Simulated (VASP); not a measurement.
# Ag in VASP: relaxation of the atoms with PBEsol

Aim: the relaxation of the atoms of Ag with PBEsol.

All numbers are computed with VASP 6.6.1; they aren't measurements. Logs are shortened: lines on timing, memory, paths and dates and some standing lists are left out, and cuts for length are marked.

### Step 1. The cell of the first run

The cell holds a slab with vacuum, 4 atoms: a = 2.867 Å, b = 2.867 Å, c = 24.022 Å, α = 90.00°, β = 90.00°, γ = 120.00°.

### Step 2. Relaxation of the atoms, PBEsol

Contents of INCAR:

```
SYSTEM = Ag
PREC = Accurate
ENCUT = 520
EDIFF = 1E-6
ISMEAR = 0
SIGMA = 0.1
LREAL = .False.
LASPH = .True.
NELM = 60
ALGO = Normal
ISIF = 2
LWAVE = .False.
LCHARG = .False.
LDIPOL = .True.
IDIPOL = 3
DIPOL = 0.5 0.5 0.500
GGA = PS
IBRION = 2
NSW = 90
EDIFFG = -0.03
```

Contents of KPOINTS:

```
Automatic mesh
0
Gamma
  12 12 1
  0 0 0
```

Contents of POSCAR:

```
Ag
1.0
    2.8669036820      0.0000000000      0.0000000000
   -1.4334518410      2.4828114189      0.0000000000
    0.0000000000      0.0000000000     24.0224511627
Ag
4
Selective dynamics
Direct
    0.6666666667      0.3333333333      0.3538356657  F F F
    0.3333333333      0.6666666667      0.4512785552  F F F
    0.0000000000      0.0000000000      0.5487214448  T T T
    0.6666666667      0.3333333333      0.6461643343  T T T
```

Potentials or basis: VASP PAW PBE potentials, release 64 (Ag).

The run is started by

```bash
$ cat potpaw_PBE.64/Ag/POTCAR > POTCAR
$ mpirun -np 1 vasp_std > vasp.out
```

OUTCAR:

```text
SYSTEM = Ag
   PREC = Accurate
   ENCUT = 520
   EDIFF = 1E-6
   ISMEAR = 0
   LREAL = .False.
   LASPH = .True.
   NELM = 60
   ISIF = 2
   GGA = PS
   IBRION = 2
   NSW = 90
   EDIFFG = -0.03

 ion  position               nearest neighbor table
   1  0.667  0.333  0.354-   2 2.87   2 2.87   2 2.87
   2  0.333  0.667  0.451-   1 2.87   1 2.87   1 2.87   3 2.87   3 2.87   3 2.87
   3  0.000  0.000  0.549-   4 2.87   4 2.87   4 2.87   2 2.87   2 2.87   2 2.87
   4  0.667  0.333  0.646-   3 2.87   3 2.87   3 2.87

  LATTYP: Found a hexagonal cell.
 ALAT       =     2.8669036820
 C/A-ratio  =     8.3792320312

  Lattice vectors:

 A1 = (   2.8669036820,   0.0000000000,   0.0000000000)
 A2 = (  -1.4334518410,   2.4828114189,   0.0000000000)
 A3 = (   0.0000000000,   0.0000000000,  24.0224511627)

Analysis of symmetry for initial positions (statically):
=====================================================================
 Subroutine PRICEL returns:
 Original cell was already a primitive cell.

 Routine SETGRP: Setting up the symmetry group for a
 hexagonal supercell.

 Subroutine GETGRP returns: Found 12 space group operations
 (whereof  6 operations were pure point group operations)
 out of a pool of 24 trial point group operations.

The static configuration has the point symmetry C_3v.
 The point group associated with its full space group is D_3d.

Analysis of symmetry for dynamics (positions and initial velocities):
=====================================================================
 Subroutine PRICEL returns:
 Original cell was already a primitive cell.

 Routine SETGRP: Setting up the symmetry group for a
 hexagonal supercell.

 Subroutine GETGRP returns: Found 12 space group operations
 (whereof  6 operations were pure point group operations)
 out of a pool of 24 trial point group operations.

The dynamic configuration has the point symmetry C_3v.
 The point group associated with its full space group is D_3d.

Analysis of constrained symmetry for selective dynamics:
=====================================================================
 Subroutine PRICEL returns:
 Original cell was already a primitive cell.

 Routine SETGRP: Setting up the symmetry group for a
 hexagonal supercell.

 Subroutine GETGRP returns: Found  6 space group operations
 (whereof  6 operations were pure point group operations)
 out of a pool of 24 trial point group operations.

The constrained configuration has the point symmetry C_3v.

 Subroutine INISYM returns: Found  6 space group operations
 (whereof  6 operations are pure point group operations),
 and found     1 'primitive' translations

----------------------------------------------------------------------------------------

                                     Primitive cell

  volume of cell :     170.9914

  direct lattice vectors                    reciprocal lattice vectors
     2.866903682  0.000000000  0.000000000     0.348808370  0.201384606  0.000000000
    -1.433451841  2.482811419  0.000000000     0.000000000  0.402769213  0.000000000
     0.000000000  0.000000000 24.022451163     0.000000000  0.000000000  0.041627725

  length of vectors
     2.866903682  2.866903682 24.022451163     0.402769213  0.402769213  0.041627725

  position of ions in fractional coordinates (direct lattice)
     0.666666667  0.333333333  0.353835666
     0.333333333  0.666666667  0.451278555
     0.000000000  0.000000000  0.548721445
     0.666666667  0.333333333  0.646164334

  ion indices of the primitive-cell ions
[... 36 lines left out ...]
  0.166667  0.000000  0.000000      6.000000
  0.250000  0.000000  0.000000      6.000000
  0.333333 -0.000000  0.000000      6.000000
  0.416667  0.000000  0.000000      6.000000
[... 11 lines left out ...]
  0.333333  0.250000  0.000000     12.000000
  0.333333  0.333333  0.000000      2.000000
   k-points           NKPTS =     19   k-points in BZ     NKDIM =     19   number of bands    NBANDS=     26
   number of dos      NEDOS =    301   number of ions     NIONS =      4
   total plane-waves  NPLWV = 103680
   dimension x,y,z NGX =    24 NGY =   24 NGZ =  180
   dimension x,y,z NGXF=    48 NGYF=   48 NGZF=  360
   ions per type =               4
   NGX,Y,Z   is equivalent  to a cutoff of  13.92, 13.92, 12.46 a.u.
   NGXF,Y,Z  is equivalent  to a cutoff of  27.83, 27.83, 24.91 a.u.
 SYSTEM =  Ag
   PREC   = accura    normal or accurate (medium, high low for compatibility)
   ISTART =      0    job   : 0-new  1-cont  2-samecut
   ICHARG =      2    charge: 1-file 2-atom 10-const
   ISPIN  =      1    spin polarized calculation?
   LNONCOLLINEAR =      F non collinear calculations
   LSORBIT =      F    spin-orbit coupling
   LASPH  =      T    aspherical Exc in radial PAW
   ENCUT  =  520.0 eV  38.22 Ry    6.18 a.u.   5.33  5.33 44.67*2*pi/ulx,y,z
   NELM   =     60;   NELMIN=  2; NELMDL= -5     # of ELM steps
   EDIFF  = 0.1E-05   stopping-criterion for ELM
   LREAL  =      F    real-space projection
   EDIFFG = -.3E-01   stopping-criterion for IOM
   NSW    =     90    number of steps for IOM
   IBRION =      2    ionic relax: 0-MD 1-quasi-New 2-CG
   NFREE  =      1    steps in history (QN), initial steepest desc. (CG)
   ISIF   =      2    stress and relaxation
   ISYM   =      2    0-nonsym 1-usesym 2-fastsym
   POTIM  = 0.5000    time-step for ionic-motion
   TEBEG  =    0.0;   TEEND  =   0.0 temperature during run
   PSTRESS=    0.0 pullay stress
   NELECT =      44.0000    total number of electrons
   NUPDOWN=      -1.0000    fix difference up-down
   EMIN   =  10.00;   EMAX   =-10.00  energy-range for DOS
   EFERMI =   0.00;   METHOD = LEGACY
   ISMEAR =     0;   SIGMA  =   0.10  broadening in eV -4-tet -1-fermi 0-gaus
   EFERMI_NEDOS =   21; number of points for ismear=-14 and -15
   IALGO  =     38    algorithm
   IMIX   =      4    mixing-type and parameters
     AMIX     =   0.40;   BMIX     =  1.00
     AMIX_MAG =   1.60;   BMIX_MAG =  1.00
  volume/ion in A,a.u.               =      42.75       288.48
  Fermi-wavevector in a.u.,A,eV,Ry     =   1.041280  1.967735 14.752318  1.084265
  Thomas-Fermi vector in A             =   2.175894
   LORBIT       =      0    0 simple, 1 ext, 2 COOP (PROOUT), +10 PAW based schemes
   GGA     = PS    functional components
   LHFCALC =     F    Hartree Fock is set to
   AEXX    =    0.0000 exact exchange contribution
   IVDW    =     0    specifies the selected vdW correction
   LEPSILON=     F    determine dielectric tensor
   LRPA    =     F    only Hartree local field effects (RPA)
 conjugate gradient relaxation of ions
 non-spin polarized calculation
 Gauss-broadening in eV      SIGMA  =   0.10
  energy-cutoff  :      520.00
  volume of cell :      170.99
 maximum number of plane-waves:      4637
 NGX is ok and might be reduce to    24

--------------------------------------- Ionic step        1  -------------------------------------------

 number of electron      43.9999999 magnetization

 Free energy of the ion-electron system (eV)
  ---------------------------------------------------
  ext. energy  EPLUGINS =         0.00000000
  ---------------------------------------------------
  free energy    TOTEN  =       -12.35289642 eV

  energy without entropy =      -12.34715621  energy(sigma->0) =      -12.35002631

------------------------ aborting loop because EDIFF is reached ----------------------------------------

  FORCE on cell =-STRESS in cart. coord.  units (eV):
  Direction    XX          YY          ZZ          XY          YZ          ZX
  --------------------------------------------------------------------------------------
  -------------------------------------------------------------------------------------
  Total       -1.1714708     -1.1714708     -0.7112161      0.0000000      0.0000000     -0.0000000
  in kB      -10.9766013    -10.9766013     -6.6640462      0.0000000      0.0000000     -0.0000000
  external PRESSURE =      -9.5390830 kB  Pullay stress =       0.0000000 kB
[... 141 lines left out ...]
 number of electron      43.9999995 magnetization

------------------------ aborting loop because EDIFF is reached ----------------------------------------

 vacuum level on the upper side and lower side of the slab       (xc-potential included)        -0.014         0.004

  FORCE on cell =-STRESS in cart. coord.  units (eV):
  Direction    XX          YY          ZZ          XY          YZ          ZX
  --------------------------------------------------------------------------------------
  -------------------------------------------------------------------------------------
  Total       -0.8403935     -0.8403935     -0.0262193      0.0000000      0.0000000      0.0000000
  in kB       -7.8744294     -7.8744294     -0.2456731      0.0000000      0.0000000      0.0000000
  external PRESSURE =      -5.3315106 kB  Pullay stress =       0.0000000 kB
[... 19 lines left out ...]
  FREE ENERGIE OF THE ION-ELECTRON SYSTEM (eV)
  ---------------------------------------------------
  free  energy   TOTEN  =       -12.3558511434 eV

  energy  without entropy=      -12.3509918018  energy(sigma->0) =      -12.35342147

 dipolmoment           0.000000      0.000000      0.000987 electrons x Angstroem

--------------------------------------- Ionic step        6  -------------------------------------------

 number of electron      43.9999993 magnetization

 dipolmoment           0.000000      0.000000     -0.000351 electrons x Angstroem

 Free energy of the ion-electron system (eV)
  ---------------------------------------------------
  ext. energy  EPLUGINS =         0.00000000
  ---------------------------------------------------
  free energy    TOTEN  =       -12.35634865 eV

  energy without entropy =      -12.35118237  energy(sigma->0) =      -12.35376551

 E-fermi :   0.5313     XC(G=0):  -5.5691

 val. band max:        0.4383611160   @ k =   0.4167   0.0833   0.0000
 cond. band min:       0.5435746346   @ k =   0.1667   0.0000   0.0000
 fundamental gap:      0.1052135186
 Fermi energy:         0.5312755059

 k-point     1 :       0.0000    0.0000    0.0000
  band No.  band energies     occupation
      1      -7.0691      2.00000
      2      -6.1315      2.00000
      3      -5.8307      2.00000
      4      -5.6638      2.00000
      5      -4.2533      2.00000
      6      -4.2173      2.00000
[... 540 lines left out ...]
     25       4.9519      0.00000
     26       5.3897      0.00000

------------------------ aborting loop because EDIFF is reached ----------------------------------------

 vacuum level on the upper side and lower side of the slab       (xc-potential included)        -0.026        -0.021

  FORCE on cell =-STRESS in cart. coord.  units (eV):
  Direction    XX          YY          ZZ          XY          YZ          ZX
  --------------------------------------------------------------------------------------
  -------------------------------------------------------------------------------------
  Total       -0.9325395     -0.9325395     -0.2244999      0.0000000     -0.0000000      0.0000000
  in kB       -8.7378316     -8.7378316     -2.1035485      0.0000000     -0.0000000      0.0000000
  external PRESSURE =      -6.5264039 kB  Pullay stress =       0.0000000 kB
[... 19 lines left out ...]
  FREE ENERGIE OF THE ION-ELECTRON SYSTEM (eV)
  ---------------------------------------------------
  free  energy   TOTEN  =       -12.3563486471 eV

  energy  without entropy=      -12.3511823686  energy(sigma->0) =      -12.35376551

 reached required accuracy - stopping structural energy minimisation

 vacuum level on the upper side and lower side of the slab         5.111         5.115
```

Wall time 5.2 min (1 thread of Intel Xeon (Emerald Rapids), shared host); peak memory 0.35 GiB.

What came out:

| Property | Result |
| --- | --- |
| Free energy | -12.3563 eV |
| Energy gained by relaxing | 0.9 meV/atom |
| Ionic steps | 6 |
| Band gap on the k mesh | zero (bands 22 and 23 overlap by 6.58 eV) |

Step by step:
| step | energy change (eV) | largest force on free atoms (eV/Å) | pressure (GPa) |
| --- | --- | --- | --- |
| 1 | 0.0000 | 0.0805 | -0.95 |
| 2 | -0.0004 | 0.0753 | -0.94 |
| 3 | -0.0015 | 0.0602 | -0.88 |
| 4 | -0.0029 | 0.0301 | -0.77 |
| 5 | -0.0030 | 0.0337 | -0.53 |
| 6 | -0.0035 | 0.0032 | -0.65 |

Final structure:
```
Ag
1.0
     2.86690    0.00000    0.00000
    -1.43345    2.48281    0.00000
     0.00000    0.00000   24.02245
Ag
4
Direct
  0.66667 0.33333 0.35384
  0.33333 0.66667 0.45128
  0.00000 0.00000 0.54721
  0.66667 0.33333 0.64360
```

Caveat: the PAW data sets were made with another functional, which shifts forces and pressure a little.

The gap in the log of VASP goes by the Fermi energy; the results here count the filled bands.